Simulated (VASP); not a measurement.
**Bi2Se3: single point with r2SCAN**

The system is Bi2Se3, a slab with vacuum.

```xyz
5
Lattice="0.0000 4.2052 0.0000 -3.6418 -2.1026 0.0000 0.0000 0.0000 25.4200" Properties=species:S:1:pos:R:3 pbc="T T T"
Se   -1.2139    2.1026   11.0606
Se    0.0000    0.0000   14.5017
Se   -2.4279    0.0000   17.9509
Bi   -2.4279    0.0000   12.5854
Bi   -1.2139    2.1026   16.4334
```

* Program: VASP 6.6.1
* Task: single point
* Functional: r2SCAN
* Potentials or basis: VASP PAW PBE potentials, release 64 (Se, Bi_d)
* Cutoff: 440 eV
* k mesh: 9 × 9 × 1
* Occupations: gaussian, width 0.04 eV
* Spin: no spin polarisation

```yaml
Largest_force: 0.052 eV/Å
Band_gap_on_the_k_mesh: 1.07 eV (least direct gap 1.49 eV)
```

Forces in eV/Å, atoms in the order of the input:
```
Se   0.000  0.000  0.001
Se   0.000  0.000  0.048
Se   0.000  0.000  0.038
Bi   0.000  0.000 -0.052
Bi   0.000  0.000 -0.034
```

Levels at points of the mesh, in eV from the valence-band top:
```csv
k point,band 21,band 22,band 23,band 24,band 25,band 26,band 27,band 28
"(0.00, 0.00, 0.00)",-0.77,-0.77,-0.65,-0.42,1.07,2.30,2.30,2.82
```

Run time: 14 min on 1 thread of Intel Xeon 8481C, on a shared host, peak memory 0.48 GiB.

Caveat: the PAW data sets were made with another functional, which shifts forces and pressure a little; spin-orbit coupling is left out, which moves the levels of the heavy elements.
